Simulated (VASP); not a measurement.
# InSb (Pmm2) in VASP: further runs, part 2 of 3

VASP 6.6.1.

**3. Single point, PBE (strain +0.050 along x and y, +0.000 along z)**

The input, INCAR:

```
PREC = Accurate
ENCUT = 520
EDIFF = 1E-7
ISMEAR = 0
SIGMA = 0.15
LREAL = F
LASPH = T
NELM = 80
ALGO = Normal
ISIF = 2
LWAVE = F
LCHARG = T
GGA = PE
LELF = T
LVHAR = T
NBANDS = 16
```

The input, KPOINTS:

```
Automatic mesh
0
Gamma
  20 10 20
```

The input, POSCAR:

```
InSb
1.0
    3.2455756195      0.0000000000      0.0000000000
    0.0000000000      6.5455174966      0.0000000000
    0.0000000000      0.0000000000      3.0907488640
In Sb
1 1
Direct
    0.0000000000      0.0000000000      0.1245711321
    0.0000000000      0.5000000000      0.1254288679
```

Potentials or basis: VASP PAW PBE potentials, release 64 (In_d, Sb).

On the command line:

```
$ cat potpaw_PBE.64/In_d/POTCAR potpaw_PBE.64/Sb/POTCAR > POTCAR
$ mpirun -np 1 vasp_std > vasp.out
```

OUTCAR:

```text
PREC = Accurate
   ENCUT = 520
   EDIFF = 1E-7
   ISMEAR = 0
   LREAL = F
   LASPH = T
   NELM = 80
   ISIF = 2
   GGA = PE

 ion  position               nearest neighbor table
   1  0.000  0.000  0.125-   2 3.27   2 3.27
   2  0.000  0.500  0.125-   1 3.27   1 3.27

  LATTYP: Found a simple orthorhombic cell.
 ALAT       =     3.0907488640
 B/A-ratio  =     1.0500936059
 C/A-ratio  =     2.1177772070

  Lattice vectors:

 A1 = (   0.0000000000,   0.0000000000,   3.0907488640)
 A2 = (   3.2455756195,   0.0000000000,   0.0000000000)
 A3 = (   0.0000000000,   6.5455174966,   0.0000000000)

Analysis of symmetry for initial positions (statically):
=====================================================================
 Subroutine PRICEL returns:
 Original cell was already a primitive cell.

 Routine SETGRP: Setting up the symmetry group for a
 simple orthorhombic supercell.

 Subroutine GETGRP returns: Found  4 space group operations
 (whereof  4 operations were pure point group operations)
 out of a pool of  8 trial point group operations.

The static configuration has the point symmetry C_2v.

Analysis of symmetry for dynamics (positions and initial velocities):
=====================================================================
 Subroutine PRICEL returns:
 Original cell was already a primitive cell.

 Routine SETGRP: Setting up the symmetry group for a
 simple orthorhombic supercell.

 Subroutine GETGRP returns: Found  4 space group operations
 (whereof  4 operations were pure point group operations)
 out of a pool of  8 trial point group operations.

The dynamic configuration has the point symmetry C_2v.

 Subroutine INISYM returns: Found  4 space group operations
 (whereof  4 operations are pure point group operations),
 and found     1 'primitive' translations

----------------------------------------------------------------------------------------

                                     Primitive cell

  volume of cell :      65.6598

  direct lattice vectors                    reciprocal lattice vectors
     3.245575619  0.000000000  0.000000000     0.308111755  0.000000000  0.000000000
     0.000000000  6.545517497  0.000000000     0.000000000  0.152776308  0.000000000
     0.000000000  0.000000000  3.090748864     0.000000000  0.000000000  0.323546184

  length of vectors
     3.245575619  6.545517497  3.090748864     0.308111755  0.152776308  0.323546184

  position of ions in fractional coordinates (direct lattice)
     0.000000000  0.000000000  0.124571132
     0.000000000  0.500000000  0.125428868

  ion indices of the primitive-cell ions
   primitive index   ion index
                 1           1
                 2           2

----------------------------------------------------------------------------------------

 KPOINTS: Automatic mesh

Automatic generation of k-mesh.
 Grid dimensions read from file:
 generate k-points for:   20   10   20

 Generating k-lattice:

  Cartesian coordinates                     Fractional coordinates (reciprocal lattice)
     0.015405588  0.000000000  0.000000000     0.050000000  0.000000000  0.000000000
     0.000000000  0.015277631  0.000000000     0.000000000  0.100000000  0.000000000
     0.000000000  0.000000000  0.016177309     0.000000000  0.000000000  0.050000000

  Length of vectors
     0.015405588  0.015277631  0.016177309

  Shift w.r.t. Gamma in fractional coordinates (k-lattice)
     0.000000000  0.000000000  0.000000000

 Subroutine IBZKPT returns following result:
 ===========================================

 Found    726 irreducible k-points:

 Following reciprocal coordinates:
            Coordinates               Weight
  0.000000  0.000000  0.000000      1.000000
  0.050000  0.000000  0.000000      2.000000
  0.100000  0.000000  0.000000      2.000000
  0.150000  0.000000  0.000000      2.000000
  0.200000  0.000000  0.000000      2.000000
  0.250000  0.000000  0.000000      2.000000
[... 16 lines left out ...]
  0.000000  0.200000  0.000000      2.000000
  0.050000  0.200000  0.000000      4.000000
 [... further k-points ...]
   k-points           NKPTS =    726   k-points in BZ     NKDIM =    726   number of bands    NBANDS=     16
   number of dos      NEDOS =    301   number of ions     NIONS =      2
   total plane-waves  NPLWV =  28800
   dimension x,y,z NGX =    24 NGY =   50 NGZ =   24
   dimension x,y,z NGXF=    48 NGYF=  100 NGZF=   48
   ions per type =               1   1
   NGX,Y,Z   is equivalent  to a cutoff of  12.29, 12.70, 12.91 a.u.
   NGXF,Y,Z  is equivalent  to a cutoff of  24.59, 25.40, 25.82 a.u.
 SYSTEM =  unknown system
   PREC   = accura    normal or accurate (medium, high low for compatibility)
   ISTART =      0    job   : 0-new  1-cont  2-samecut
   ICHARG =      2    charge: 1-file 2-atom 10-const
   ISPIN  =      1    spin polarized calculation?
   LNONCOLLINEAR =      F non collinear calculations
   LSORBIT =      F    spin-orbit coupling
   LASPH  =      T    aspherical Exc in radial PAW
   ENCUT  =  520.0 eV  38.22 Ry    6.18 a.u.   6.03 12.17  5.75*2*pi/ulx,y,z
   NELM   =     80;   NELMIN=  2; NELMDL= -5     # of ELM steps
   EDIFF  = 0.1E-06   stopping-criterion for ELM
   LREAL  =      F    real-space projection
   EDIFFG = 0.1E-05   stopping-criterion for IOM
   NSW    =      0    number of steps for IOM
   IBRION =     -1    ionic relax: 0-MD 1-quasi-New 2-CG
   NFREE  =      0    steps in history (QN), initial steepest desc. (CG)
   ISIF   =      2    stress and relaxation
   ISYM   =      2    0-nonsym 1-usesym 2-fastsym
   POTIM  = 0.5000    time-step for ionic-motion
   TEBEG  =    0.0;   TEEND  =   0.0 temperature during run
   PSTRESS=    0.0 pullay stress
   NELECT =      18.0000    total number of electrons
   NUPDOWN=      -1.0000    fix difference up-down
   EMIN   =  10.00;   EMAX   =-10.00  energy-range for DOS
   EFERMI =   0.00;   METHOD = LEGACY
   ISMEAR =     0;   SIGMA  =   0.15  broadening in eV -4-tet -1-fermi 0-gaus
   EFERMI_NEDOS =   21; number of points for ismear=-14 and -15
   IALGO  =     38    algorithm
   IMIX   =      4    mixing-type and parameters
     AMIX     =   0.40;   BMIX     =  1.00
     AMIX_MAG =   1.60;   BMIX_MAG =  1.00
  volume/ion in A,a.u.               =      32.83       221.55
  Fermi-wavevector in a.u.,A,eV,Ry     =   1.063488  2.009701 15.388275  1.131006
  Thomas-Fermi vector in A             =   2.198974
   LORBIT       =      0    0 simple, 1 ext, 2 COOP (PROOUT), +10 PAW based schemes
   GGA     = PE    functional components
   LHFCALC =     F    Hartree Fock is set to
   AEXX    =    0.0000 exact exchange contribution
   IVDW    =     0    specifies the selected vdW correction
   LEPSILON=     F    determine dielectric tensor
   LRPA    =     F    only Hartree local field effects (RPA)
 non-spin polarized calculation
 Gauss-broadening in eV      SIGMA  =   0.15
  energy-cutoff  :      520.00
  volume of cell :       65.66
 maximum number of plane-waves:      1796
   NGX = 13   NGY = 25   NGZ = 11

 number of electron      17.9999996 magnetization

 Free energy of the ion-electron system (eV)
  ---------------------------------------------------
  ext. energy  EPLUGINS =         0.00000000
  ---------------------------------------------------
  free energy    TOTEN  =        -6.49786217 eV

  energy without entropy =       -6.48406113  energy(sigma->0) =       -6.49096165

 E-fermi :   5.4883     XC(G=0):  -9.1702

 val. band max:        5.4824469444   @ k =   0.0500   0.5000   0.3000
 cond. band min:       5.4898243314   @ k =   0.3500   0.1000   0.5000
 fundamental gap:      0.0073773870
 Fermi energy:         5.4883344545

 k-point     1 :       0.0000    0.0000    0.0000
  band No.  band energies     occupation
      1      -9.3419      2.00000
      2      -9.1237      2.00000
      3      -8.8870      2.00000
      4      -8.8407      2.00000
      5      -8.7980      2.00000
      6      -5.4550      2.00000
[... 8 lines left out ...]
     15      14.4564      0.00000
     16      14.5310      0.00000

 k-point     2 :       0.0500    0.0000    0.0000
  band No.  band energies     occupation
      1      -9.3374      2.00000
      2      -9.1190      2.00000
      3      -8.8907      2.00000
      4      -8.8405      2.00000
      5      -8.8007      2.00000
      6      -5.4233      2.00000
[... 8 lines left out ...]
     15      14.4981      0.00000
     16      14.6250      0.00000
[... 387 lines left out ...]
      5      -8.7980      2.00000
      6      -5.4251      2.00000
[... 8 lines left out ...]
     15      14.2694      0.00000
     16      15.2258      0.00000

 k-point    24 :       0.0500    0.2000    0.0000
  band No.  band energies     occupation
      1      -9.3373      2.00000
      2      -9.1162      2.00000
      3      -8.8908      2.00000
      4      -8.8405      2.00000
      5      -8.8007      2.00000
      6      -5.3935      2.00000
[... 8 lines left out ...]
     15      14.3329      0.00000
     16      15.2637      0.00000

 [... further k-points ...]
[... 5 lines left out ...]
  --------------------------------------------------------------------------------------
  -------------------------------------------------------------------------------------
  Total       -1.7956004     -1.5882001     -0.4229316      0.0000000      0.0000000      0.0000000
  in kB      -43.8147994    -38.7539839    -10.3200364      0.0000000      0.0000000      0.0000000
  external PRESSURE =     -30.9629399 kB  Pullay stress =       0.0000000 kB

 VOLUME and BASIS-vectors are now :
 -----------------------------------------------------------------------------
  energy-cutoff  :      520.00
  volume of cell :       65.66
      direct lattice vectors                 reciprocal lattice vectors
     3.245575619  0.000000000  0.000000000     0.308111755  0.000000000  0.000000000
     0.000000000  6.545517497  0.000000000     0.000000000  0.152776308  0.000000000
     0.000000000  0.000000000  3.090748864     0.000000000  0.000000000  0.323546184

 POSITION                                       TOTAL-FORCE (eV/Angst)
 -----------------------------------------------------------------------------------
      0.00000      0.00000      0.38502         0.000000      0.000000      0.000290
      0.00000      3.27276      0.38767         0.000000      0.000000     -0.000290
 -----------------------------------------------------------------------------------
    total drift:                               -0.000000      0.000000     -0.000030

  FREE ENERGIE OF THE ION-ELECTRON SYSTEM (eV)
  ---------------------------------------------------
  free  energy   TOTEN  =        -6.4978621673 eV

  energy  without entropy=       -6.4840611327  energy(sigma->0) =       -6.49096165
```

It took 11 min on 1 thread of Intel Xeon 8259CL, shared host; peak memory 0.83 GiB.

What came out:

```
Free energy            : -6.4979 eV
Pressure               : -3.1 GPa
Band gap on the k mesh : zero (bands 9 and 10 overlap by 4.86 eV)
```

Caveat: the cell differs from its parent crystal (strain +0.050 along x and y, +0.000 along z); the cell stands under tension; spin-orbit coupling is left out, which moves the levels of the heavy elements.

(Continued in part 3 of 3.)
